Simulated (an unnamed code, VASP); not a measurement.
**One calculation of Si4N, two programs**

The input INCAR:

```
PREC = Accurate
ENCUT = 520
EDIFF = 1E-7
ISMEAR = 0
SIGMA = 0.1
LREAL = F
LASPH = T
NELM = 150
ALGO = Normal
ISIF = 2
LWAVE = F
LCHARG = F
ISPIN = 2
MAGMOM = 0 0 0 0 1
LORBIT = 11
GGA = PE
NBANDS = 22
```

File KPOINTS:

```
Automatic mesh
0
Gamma
  6 6 6
```

File POSCAR:

```
Si4N
1.0
   -2.0848538000      2.7737403400      2.8816808700
    2.0848538000     -2.7737403400      2.8816808700
    2.0848538000      2.7737403400     -2.8816808700
Si N
4 1
Direct
    0.2224495900      0.2224495900      0.0000000000
    0.7775504100      0.7775504100      0.0000000000
    0.3614564700      0.8614564700      0.5000000000
    0.6385435300      0.1385435300      0.5000000000
    0.5000000000      0.5000000000      0.0000000000
```

Input for the unnamed code:

```yaml
crystal:
  lattice:
    - [-2.0848538, 2.77374034, 2.88168087]
    - [2.0848538, -2.77374034, 2.88168087]
    - [2.0848538, 2.77374034, -2.88168087]
  atoms:
    - { symbol: Si, position: [0.22244959, 0.22244959, 0.0] }
    - { symbol: Si, position: [0.77755041, 0.77755041, 0.0] }
    - { symbol: Si, position: [0.36145647, 0.86145647, 0.5] }
    - { symbol: Si, position: [0.63854353, 0.13854353, 0.5] }
    - { symbol: "N", position: [0.5, 0.5, 0.0], spin: 1.0 }
basis:
  ecutwfc: 420
kpoints:
  mp_grid: { grid: [6, 6, 6] }
hamiltonian:
  xc: pbe
scf:
  occupations: { method: gaussian, width: 0.1 }
  lower_state_search: "off"
output:
  forces: true
  stress: true
  eigenvalues: true
  populations: true
magnetization:
  spin_polarized: true
```

Alike in both runs: task single point; functional PBE; k mesh 6 × 6 × 6; occupations gaussian, width 0.1 eV; collinear spin.

|  | VASP | unnamed code |
| --- | --- | --- |
| version | VASP 6.6.1 | unnamed code |
| potentials or method | VASP PAW PBE potentials, release 64 (Si, N) | scalar-relativistic, plane waves, PAW |
| plane-wave cutoff (eV) | 520 | 420 |
| valence electrons in the cell | 21 | 21 |

|  | VASP | unnamed code | unnamed code less VASP |
| --- | --- | --- | --- |
| gap on the k mesh at the Fermi level (eV) | none | none | - |
| rms of the force components (eV/Å) | 11.750 | 11.824 | +0.0748 |
| net moment per atom (μB) | 0.00 | 0.00 | 0.000 |

Atom by atom the forces differ by 0.077 eV/Å (rms over components). A gap of «none» marks a metal or a gap that the smearing closes. The unnamed code's warnings: seeded moment not kept.

Cost of the runs:

|  | unnamed code | VASP |
| --- | --- | --- |
| wall time | 24 s | not given |
| run on | 1 thread | 1 core |
| processor | Arm Neoverse N1 | Intel Xeon Platinum 8488C (Sapphire Rapids) |
| launch command | `dft run input.yaml --threads 1 --pin off --max-ram 2560MiB --backend cpu --events-out ev --progress --plain --runs-dir out` | `mpirun -np 1 vasp_std > vasp.out` |

Each run was timed once on a host shared with other jobs, which can slow it. A run may also have computed things that aren't shown. The unnamed code was a development build.
